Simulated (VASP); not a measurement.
## BTe: single point with PBE

Crystal: BTe.

```xyz
4
Lattice="3.5349 0.0000 0.0000 -1.7674 3.0613 0.0000 0.0000 0.0000 6.2483" Properties=species:S:1:pos:R:3 pbc="T T T"
B     0.0000    0.0000    0.0000
B     0.0000    0.0000    3.1241
Te    0.0000    2.0409    1.5621
Te    1.7674    1.0204    4.6862
```

* Program: VASP 6.6.1
* Task: single point
* Functional: PBE
* Potentials or basis: VASP PAW PBE potentials, release 64 (B, Te)
* Cutoff: 520 eV
* k mesh: 15 × 15 × 8
* Occupations: fermi-dirac, width 0.15 eV
* Spin: no spin polarisation
* Dipole correction: no
* Further INCAR settings: ALGO = Normal; EDIFF = 1e-07; NBANDS = 17

```json
{
 "Pressure": "-0.1 GPa",
 "Band gap on the k mesh": "zero (bands 9 and 10 overlap by 4.29 eV)"
}
```

Levels at points of the mesh, in eV from the Fermi level:
| k point | band 6 | band 7 | band 8 | band 9 | band 10 | band 11 | band 12 | band 13 |
| --- | --- | --- | --- | --- | --- | --- | --- | --- |
| (0.00, 0.00, 0.00) | -1.17 | -0.72 | 0.16 | 0.16 | 1.42 | 1.42 | 2.22 | 3.87 |
| (0.00, 0.00, 0.50) | -0.65 | -0.65 | -0.65 | 1.41 | 1.41 | 2.53 | 2.53 | 2.53 |

It took 2.5 min on 1 thread of Intel(R) Xeon(R) 6975P-C (Granite Rapids), on a shared host, peak memory 0.28 GiB.

Caveat: spin-orbit coupling is left out, which moves the levels of the heavy elements.
